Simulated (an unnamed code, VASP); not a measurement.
## Sr in VASP and in the unnamed code

```
CELL_PARAMETERS angstrom
4.19672 0.00000 0.00000
-2.09836 3.63446 0.00000
0.00000 0.00000 6.73973
ATOMIC_POSITIONS crystal
Sr 0.33333 0.66667 0.25000
Sr 0.66667 0.33333 0.75000
```

Alike in both runs: functional PBEsol; k mesh 6 × 6 × 4; occupations gaussian, width 0.1 eV; no spin polarisation.

The unnamed code relaxed the structure, and its values are those at the end. VASP's run is a single point on that final structure, the one shown.

|  | VASP | unnamed code |
| --- | --- | --- |
| version | VASP 6.6.1 | unnamed code |
| potentials or method | VASP PAW PBE potentials, release 64 (Sr_sv) | scalar-relativistic, plane waves, PAW |
| plane-wave cutoff (eV) | 500 | 420 |
| valence electrons in the cell | 20 | 20 |

```tsv
	VASP	unnamed code	unnamed code less VASP
gap on the k mesh at the Fermi level (eV)	none	none	-
pressure (GPa)	0.3	0.2	-0.01
```

VASP's potentials were made for PBE, not for PBEsol. A gap of «none» marks a metal or a gap that the smearing closes.

Cost of the runs:

|  | VASP | unnamed code |
| --- | --- | --- |
| wall time | not given | 2.3 s |
| run on | 1 core | 1 thread |
| processor | Intel Xeon 8259CL | AMD EPYC 9R45 (Zen 5) |
| launch command | `mpirun -np 1 vasp_std > vasp.out` | `dft run input.yaml --threads 1 --pin off --max-ram 2560MiB --backend cpu --events-out ev --progress --plain --runs-dir out` |

Each run was timed once on a host shared with other jobs, which can slow it. The unnamed code's time covers its whole relaxation, of 6 steps. The unnamed code was a development build.
